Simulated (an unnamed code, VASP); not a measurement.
FeNi in VASP and in the unnamed code

The input INCAR:

```
SYSTEM = FeNi
PREC     = Accurate       ! precision mode
ENCUT    = 520            ! plane-wave cutoff, eV
EDIFF    = 1E-7           ! SCF threshold, eV
ISMEAR   = -1             ! smearing method
SIGMA    = 0.05           ! smearing width, eV
LREAL    = .FALSE.        ! projectors in reciprocal space
LASPH    = .TRUE.         ! aspherical terms in the spheres
NELM     = 150            ! most SCF steps
ALGO     = Normal         ! electronic algorithm
ISIF     = 2              ! what is computed and relaxed
LWAVE    = .FALSE.        ! write WAVECAR
LCHARG   = .FALSE.        ! write CHGCAR
ISPIN    = 2              ! spin polarisation
MAGMOM   = 1 3            ! initial moments
LORBIT   = 11             ! projections on sites
LMAXMIX  = 4              ! l up to which the mixer works
GGA      = PS             ! functional
NBANDS   = 20             ! bands
```

File KPOINTS:

```
Automatic mesh
0
G
  10 10 8
  0 0 0
```

File POSCAR:

```
FeNi
1.0
    2.5663327699      0.0000000000      0.0000000000
    0.0000000000      2.5663327699      0.0000000000
    0.0000000000      0.0000000000      3.6291369845
Ni Fe
1 1
Direct
    0.5000000000      0.5000000000      0.5000000000
    0.0000000000      0.0000000000      0.0000000000
```

Contents of input.yaml:

```yaml
crystal:
  lattice:
    - [2.5663327699, 0.0, 0.0]
    - [0.0, 2.5663327699, 0.0]
    - [0.0, 0.0, 3.6291369845]
  atoms:
    - { symbol: Ni, position: [0.5, 0.5, 0.5], spin: 1.0 }
    - { symbol: Fe, position: [0.0, 0.0, 0.0], spin: 3.0 }
hamiltonian:
  xc: pbesol
  pseudopotentials: { kind: paw }
magnetization:
  spin_polarized: true
kpoints:
  mp_grid: { grid: [10, 10, 8] }
scf:
  occupations: { method: fermi_dirac, width: 0.05 }
output:
  forces: true
  stress: true
  eigenvalues: true
  write_density: true
  write_potential: true
  elf: true
  volumetric_format: npy
```

Alike in both runs: task single point; functional PBEsol; k mesh 10 × 10 × 8; occupations fermi-dirac, width 0.05 eV; collinear spin.

```csv
,VASP,unnamed code
version,VASP 6.6.1,unnamed code
potentials or method,"VASP PAW PBE potentials, release 64 (Ni, Fe)",unnamed-code PAW
plane-wave cutoff (eV),520,420
valence electrons in the cell,18,34
```

The unnamed code gave:

```
gap on the k mesh at the Fermi level (eV)                     : none
pressure (GPa)                                                : -17.2
traceless stress, the component that is largest in VASP (GPa) : -0.18
net moment per atom (μB)                                      : 1.68
size of the moment on the site where the two differ most (μB) : 0.70
```

Q: What did VASP give for the same quantities?

A: gap on the k mesh at the Fermi level (eV): none; pressure (GPa): -17.0; traceless stress, the component that is largest in VASP (GPa): -0.07; net moment per atom (μB): 1.68; size of the moment on the site where the two differ most (μB): 0.65.

VASP's potentials were made for PBE, not for PBEsol. Site moments also hang on the region over which each program counts them. A gap of «none» marks a metal or a gap that the smearing closes. The functional is the same, so the differences come from potentials, cutoffs and numerics. VASP's potentials hold 18 valence electrons a cell and the unnamed code's 34, so a difference there can come from the potentials and not from the codes.

How long it took:

|  | VASP | unnamed code |
| --- | --- | --- |
| wall time | not given | 8.3 s |
| run on | 1 core | 2 threads |
| processor | Intel Xeon 8259CL | Arm Neoverse V1 |
| launch command | `mpirun -np 1 vasp_std > vasp.out` | `dft run input.yaml --threads 2 --pin off --max-ram 5632MiB --backend cpu --events-out ev --progress --plain --runs-dir out` |

Each time is that of a single run on a shared host, so it is rough. A time includes anything else that the run computed. The unnamed code was a development build.
